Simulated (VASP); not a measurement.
# LaNbF3 (Pm-3m) in VASP: relaxation of cell and atoms with PBE

Aim: the relaxation of cell and atoms of LaNbF3 with PBE.

Everything below comes from runs of VASP 6.6.1. Logs are shortened: lines on timing, memory, paths and dates and some standing lists are left out, and cuts for length are marked.

## Step 1: The cell of the first run

Symmetry: Pm-3m, No. 221, cubic system. The conventional cell has a = 4.175 Å, b = 4.175 Å, c = 4.175 Å, α = 90.00°, β = 90.00°, γ = 90.00°. La (site symmetry m-3m) has 12 F at 2.95 Å and 8 Nb at 3.62 Å within 3.9 Å. Nb (site symmetry m-3m) has 6 F at 2.09 Å within 2.8 Å. F (site symmetry 4/mmm) has 2 Nb at 2.09 Å within 2.8 Å.

The cell was generated, and may not be a known phase.

## Step 2: Relaxation of cell and atoms, PBE

The input, INCAR:

```
PREC     = Accurate       # precision mode
ENCUT    = 600            # plane-wave cutoff, eV
EDIFF    = 1E-7           # SCF threshold, eV
ISMEAR   = 0              # smearing method
SIGMA    = 0.2            # smearing width, eV
LREAL    = False          # projectors in reciprocal space
LASPH    = True           # aspherical terms in the spheres
NELM     = 200            # most SCF steps
ALGO     = Normal         # electronic algorithm
ISIF     = 3              # what is computed and relaxed
LWAVE    = False          # write WAVECAR
LCHARG   = False          # write CHGCAR
GGA      = PE             # functional
IBRION   = 2              # ionic algorithm
NSW      = 36             # ionic steps
EDIFFG   = -0.08          # ionic threshold
GGA_COMPAT= False        
NELMIN   = 4            
LMAXMIX  = 6              # l up to which the mixer works
```

The input, KPOINTS:

```
regular mesh
0
Gamma
  4 4 4
```

The input, POSCAR:

```
LaNbF3
1.0
    4.1751387400      0.0000000000      0.0000000000
    0.0000000000      4.1751387400      0.0000000000
    0.0000000000      0.0000000000      4.1751387400
La Nb F
1 1 3
Direct
    0.5000000000      0.5000000000      0.5000000000
    0.0000000000      0.0000000000      0.0000000000
    0.0000000000      0.5000000000      0.0000000000
    0.0000000000      0.0000000000      0.5000000000
    0.5000000000      0.0000000000      0.0000000000
```

Potentials or basis: VASP PAW PBE potentials, release 64 (La, Nb_sv, F).

On the command line:

```console
> cat potpaw_PBE.64/La/POTCAR potpaw_PBE.64/Nb_sv/POTCAR potpaw_PBE.64/F/POTCAR > POTCAR
> mpirun -np 1 vasp_std > vasp.out
```

OUTCAR:

```text
PREC = Accurate
   ENCUT = 600
   EDIFF = 1E-7
   ISMEAR = 0
   LREAL = False
   LASPH = True
   NELM = 200
   ISIF = 3
   GGA = PE
   IBRION = 2
   NSW = 36
   EDIFFG = -0.08
   NELMIN = 4

 ion  position               nearest neighbor table
   1  0.500  0.500  0.500-
   2  0.000  0.000  0.000-   3 2.09   4 2.09   5 2.09   4 2.09   3 2.09   5 2.09
   3  0.000  0.500  0.000-   2 2.09   2 2.09
   4  0.000  0.000  0.500-   2 2.09   2 2.09
   5  0.500  0.000  0.000-   2 2.09   2 2.09

  LATTYP: Found a simple cubic cell.
 ALAT       =     4.1751387400

  Lattice vectors:

 A1 = (   4.1751387400,   0.0000000000,   0.0000000000)
 A2 = (   0.0000000000,   4.1751387400,   0.0000000000)
 A3 = (   0.0000000000,   0.0000000000,   4.1751387400)

Analysis of symmetry for initial positions (statically):
=====================================================================
 Subroutine PRICEL returns:
 Original cell was already a primitive cell.

 Routine SETGRP: Setting up the symmetry group for a
 simple cubic supercell.

 Subroutine GETGRP returns: Found 48 space group operations
 (whereof 48 operations were pure point group operations)
 out of a pool of 48 trial point group operations.

The static configuration has the point symmetry O_h .

Analysis of symmetry for dynamics (positions and initial velocities):
=====================================================================
 Subroutine PRICEL returns:
 Original cell was already a primitive cell.

 Routine SETGRP: Setting up the symmetry group for a
 simple cubic supercell.

 Subroutine GETGRP returns: Found 48 space group operations
 (whereof 48 operations were pure point group operations)
 out of a pool of 48 trial point group operations.

The dynamic configuration has the point symmetry O_h .

 Subroutine INISYM returns: Found 48 space group operations
 (whereof 48 operations are pure point group operations),
 and found     1 'primitive' translations

----------------------------------------------------------------------------------------

                                     Primitive cell

  volume of cell :      72.7801

  direct lattice vectors                    reciprocal lattice vectors
     4.175138740  0.000000000  0.000000000     0.239512999  0.000000000  0.000000000
     0.000000000  4.175138740  0.000000000     0.000000000  0.239512999  0.000000000
     0.000000000  0.000000000  4.175138740     0.000000000  0.000000000  0.239512999

  length of vectors
     4.175138740  4.175138740  4.175138740     0.239512999  0.239512999  0.239512999

  position of ions in fractional coordinates (direct lattice)
     0.500000000  0.500000000  0.500000000
     0.000000000  0.000000000  0.000000000
     0.000000000  0.500000000  0.000000000
     0.000000000  0.000000000  0.500000000
     0.500000000  0.000000000  0.000000000

  ion indices of the primitive-cell ions
   primitive index   ion index
                 1           1
                 2           2
                 3           3
                 4           4
                 5           5

----------------------------------------------------------------------------------------

 KPOINTS: regular mesh

Automatic generation of k-mesh.
 Grid dimensions read from file:
 generate k-points for:    4    4    4

 Generating k-lattice:

  Cartesian coordinates                     Fractional coordinates (reciprocal lattice)
     0.059878250  0.000000000  0.000000000     0.250000000  0.000000000  0.000000000
     0.000000000  0.059878250  0.000000000     0.000000000  0.250000000  0.000000000
     0.000000000  0.000000000  0.059878250     0.000000000  0.000000000  0.250000000

  Length of vectors
     0.059878250  0.059878250  0.059878250

  Shift w.r.t. Gamma in fractional coordinates (k-lattice)
     0.000000000  0.000000000  0.000000000

 Subroutine IBZKPT returns following result:
 ===========================================

 Found     10 irreducible k-points:

 Following reciprocal coordinates:
            Coordinates               Weight
  0.000000  0.000000  0.000000      1.000000
  0.250000  0.000000  0.000000      6.000000
  0.500000  0.000000  0.000000      3.000000
  0.250000  0.250000  0.000000     12.000000
  0.500000  0.250000  0.000000     12.000000
  0.500000  0.500000  0.000000      3.000000
  0.250000  0.250000  0.250000      8.000000
  0.500000  0.250000  0.250000     12.000000
  0.500000  0.500000  0.250000      6.000000
  0.500000  0.500000  0.500000      1.000000
   k-points           NKPTS =     10   k-points in BZ     NKDIM =     10   number of bands    NBANDS=     27
   number of dos      NEDOS =    301   number of ions     NIONS =      5
   total plane-waves  NPLWV =  46656
   dimension x,y,z NGX =    36 NGY =   36 NGZ =   36
   dimension x,y,z NGXF=    72 NGYF=   72 NGZF=   72
   ions per type =               1   1   3
   NGX,Y,Z   is equivalent  to a cutoff of  14.33, 14.33, 14.33 a.u.
   NGXF,Y,Z  is equivalent  to a cutoff of  28.67, 28.67, 28.67 a.u.
 SYSTEM =  unknown system
   PREC   = accura    normal or accurate (medium, high low for compatibility)
   ISTART =      0    job   : 0-new  1-cont  2-samecut
   ICHARG =      2    charge: 1-file 2-atom 10-const
   ISPIN  =      1    spin polarized calculation?
   LNONCOLLINEAR =      F non collinear calculations
   LSORBIT =      F    spin-orbit coupling
   LASPH  =      T    aspherical Exc in radial PAW
   ENCUT  =  600.0 eV  44.10 Ry    6.64 a.u.   8.34  8.34  8.34*2*pi/ulx,y,z
   NELM   =    200;   NELMIN=  4; NELMDL= -5     # of ELM steps
   EDIFF  = 0.1E-06   stopping-criterion for ELM
   LREAL  =      F    real-space projection
   EDIFFG = -.8E-01   stopping-criterion for IOM
   NSW    =     36    number of steps for IOM
   IBRION =      2    ionic relax: 0-MD 1-quasi-New 2-CG
   NFREE  =      1    steps in history (QN), initial steepest desc. (CG)
   ISIF   =      3    stress and relaxation
   ISYM   =      2    0-nonsym 1-usesym 2-fastsym
   POTIM  = 0.5000    time-step for ionic-motion
   TEBEG  =    0.0;   TEEND  =   0.0 temperature during run
   PSTRESS=    0.0 pullay stress
   NELECT =      45.0000    total number of electrons
   NUPDOWN=      -1.0000    fix difference up-down
   EMIN   =  10.00;   EMAX   =-10.00  energy-range for DOS
   EFERMI =   0.00;   METHOD = LEGACY
   ISMEAR =     0;   SIGMA  =   0.20  broadening in eV -4-tet -1-fermi 0-gaus
   EFERMI_NEDOS =   21; number of points for ismear=-14 and -15
   IALGO  =     38    algorithm
   IMIX   =      4    mixing-type and parameters
     AMIX     =   0.40;   BMIX     =  1.00
     AMIX_MAG =   1.60;   BMIX_MAG =  1.00
  volume/ion in A,a.u.               =      14.56        98.23
  Fermi-wavevector in a.u.,A,eV,Ry     =   1.394681  2.635564 26.465154  1.945134
  Thomas-Fermi vector in A             =   2.518206
   LORBIT       =      0    0 simple, 1 ext, 2 COOP (PROOUT), +10 PAW based schemes
   GGA     = PE    functional components
   LHFCALC =     F    Hartree Fock is set to
   AEXX    =    0.0000 exact exchange contribution
   IVDW    =     0    specifies the selected vdW correction
   LEPSILON=     F    determine dielectric tensor
   LRPA    =     F    only Hartree local field effects (RPA)
 conjugate gradient relaxation of ions
 non-spin polarized calculation
 Gauss-broadening in eV      SIGMA  =   0.20
  energy-cutoff  :      600.00
  volume of cell :       72.78
 maximum number of plane-waves:      2469
 NGX is ok and might be reduce to    36
   NGX = 17   NGY = 17   NGZ = 17

--------------------------------------- Ionic step        1  -------------------------------------------

 number of electron      45.0000029 magnetization

 Free energy of the ion-electron system (eV)
  ---------------------------------------------------
  ext. energy  EPLUGINS =         0.00000000
  ---------------------------------------------------
  free energy    TOTEN  =       -28.67248895 eV

  energy without entropy =      -28.53426601  energy(sigma->0) =      -28.60337748

 E-fermi :  10.3807     XC(G=0): -10.9743

 val. band max:       10.3431725142   @ k =   0.2500   0.2500   0.0000
 cond. band min:      10.3884631235   @ k =   0.5000   0.5000   0.2500
 fundamental gap:      0.0452906093
 Fermi energy:        10.3807119955

 k-point     1 :       0.0000    0.0000    0.0000
  band No.  band energies     occupation
      1     -45.4655      2.00000
      2     -23.6960      2.00000
      3     -21.7722      2.00000
      4     -21.7722      2.00000
      5     -21.7722      2.00000
      6     -17.3279      2.00000
[... 19 lines left out ...]
     26       9.3051      2.00000
     27      11.4259      0.00000
[... 329 lines left out ...]
 POSITION                                       TOTAL-FORCE (eV/Angst)
 -----------------------------------------------------------------------------------
      2.20015      2.20015      2.20015        -0.000000     -0.000000      0.000000
      0.00000      0.00000      0.00000        -0.000000     -0.000000      0.000000
     -0.00000      2.20015     -0.00000        -0.000000     -0.000000      0.000000
      0.00000      0.00000      2.20015         0.000000      0.000000      0.000000
      2.20015      0.00000     -0.00000         0.000000     -0.000000      0.000000
 -----------------------------------------------------------------------------------
    total drift:                                0.000000      0.000000     -0.000000

  FREE ENERGIE OF THE ION-ELECTRON SYSTEM (eV)
  ---------------------------------------------------
  free  energy   TOTEN  =       -28.9704470725 eV

  energy  without entropy=      -28.8102767472  energy(sigma->0) =      -28.89036191

--------------------------------------- Ionic step        3  -------------------------------------------

 number of electron      44.9999955 magnetization

 Free energy of the ion-electron system (eV)
  ---------------------------------------------------
  ext. energy  EPLUGINS =         0.00000000
  ---------------------------------------------------
  free energy    TOTEN  =       -28.99605992 eV

  energy without entropy =      -28.84333428  energy(sigma->0) =      -28.91969710

 E-fermi :   8.8383     XC(G=0): -10.3617

 val. band max:        8.8050320827   @ k =   0.5000   0.5000   0.0000
 cond. band min:       8.8554103071   @ k =   0.5000   0.5000   0.2500
 fundamental gap:      0.0503782244
 Fermi energy:         8.8382527359

 k-point     1 :       0.0000    0.0000    0.0000
  band No.  band energies     occupation
      1     -47.0437      2.00000
      2     -25.3452      2.00000
      3     -23.2402      2.00000
      4     -23.2402      2.00000
      5     -23.2402      2.00000
      6     -18.0229      2.00000
[... 19 lines left out ...]
     26       8.0297      2.00000
     27       9.7233      0.00000
[... 281 lines left out ...]
 VOLUME and BASIS-vectors are now :
 -----------------------------------------------------------------------------
  energy-cutoff  :      600.00
  volume of cell :       82.11
      direct lattice vectors                 reciprocal lattice vectors
     4.346396416  0.000000000 -0.000000000     0.230075654  0.000000000 -0.000000000
    -0.000000000  4.346396416 -0.000000000    -0.000000000  0.230075654 -0.000000000
     0.000000000  0.000000000  4.346396416     0.000000000  0.000000000  0.230075654

 POSITION                                       TOTAL-FORCE (eV/Angst)
 -----------------------------------------------------------------------------------
      2.17320      2.17320      2.17320        -0.000000     -0.000000      0.000000
      0.00000      0.00000      0.00000        -0.000000     -0.000000      0.000000
     -0.00000      2.17320     -0.00000        -0.000000     -0.000000      0.000000
      0.00000      0.00000      2.17320         0.000000      0.000000      0.000000
      2.17320      0.00000     -0.00000         0.000000     -0.000000      0.000000
 -----------------------------------------------------------------------------------
    total drift:                                0.000000      0.000000     -0.000000

  FREE ENERGIE OF THE ION-ELECTRON SYSTEM (eV)
  ---------------------------------------------------
  free  energy   TOTEN  =       -28.9960599198 eV

  energy  without entropy=      -28.8433342761  energy(sigma->0) =      -28.91969710

 reached required accuracy - stopping structural energy minimisation
```

Run time: 3.2 min. Hardware: 1 thread of Intel Xeon 8481C, shared host; peak memory 0.24 GiB.

Results:

```yaml
Free_energy: -28.9961 eV
Relaxed_volume: 16.42 Å³/atom
Relaxed_cell: a = 4.346 Å, b = 4.346 Å, c = 4.346 Å, α = 90.00°, β = 90.00°, γ = 90.00°
Space_group_after_relaxing_to_0.1_Å: Pm-3m (No. 221)
Energy_gained_by_relaxing: 64.7 meV/atom
Ionic_steps: 3
Pressure_after_relaxing: 0.0 GPa
Band_gap_on_the_k_mesh: zero (an odd number of electrons rules out a gap without spin polarisation)
```

Step by step:
```
step  energy change (eV)  largest force (eV/Å)  pressure (GPa)  volume (Å³)
   1              0.0000                0.0000           12.30        72.78
   2             -0.2980                0.0000           -2.60        85.20
   3             -0.3236                0.0000            0.04        82.11
```

Final structure:
```
CELL_PARAMETERS angstrom
4.34640 0.00000 0.00000
0.00000 4.34640 0.00000
0.00000 0.00000 4.34640
ATOMIC_POSITIONS crystal
La 0.50000 0.50000 0.50000
Nb 0.00000 0.00000 0.00000
F 0.00000 0.50000 0.00000
F 0.00000 0.00000 0.50000
F 0.50000 0.00000 0.00000
```

Levels at points of the mesh, in eV from the Fermi level:
```csv
k point,band 19,band 20,band 21,band 22,band 23,band 24,band 25,band 26
"(0.00, 0.00, 0.00)",-7.71,-7.71,-1.39,-1.12,-1.12,-1.12,-0.81,-0.81
"(0.50, 0.00, 0.00)",-7.87,-7.87,-0.83,0.10,0.10,0.12,0.18,0.68
"(0.50, 0.50, 0.00)",-7.99,-7.44,-0.14,-0.14,-0.03,0.56,0.72,0.72
"(0.50, 0.50, 0.50)",-7.43,-7.43,0.08,0.08,0.08,0.74,0.74,0.74
```

Caveat: the k points lie up to 0.36 Å⁻¹ apart in the final cell, too coarse for converged energies and pressures of a metal; spin-orbit coupling is left out, which moves the levels of the heavy elements; an odd number of electrons without spin polarisation forces a metal; a magnetic or distorted state may lie lower.

The gap in the log of VASP goes by the Fermi energy; the results here count the filled bands.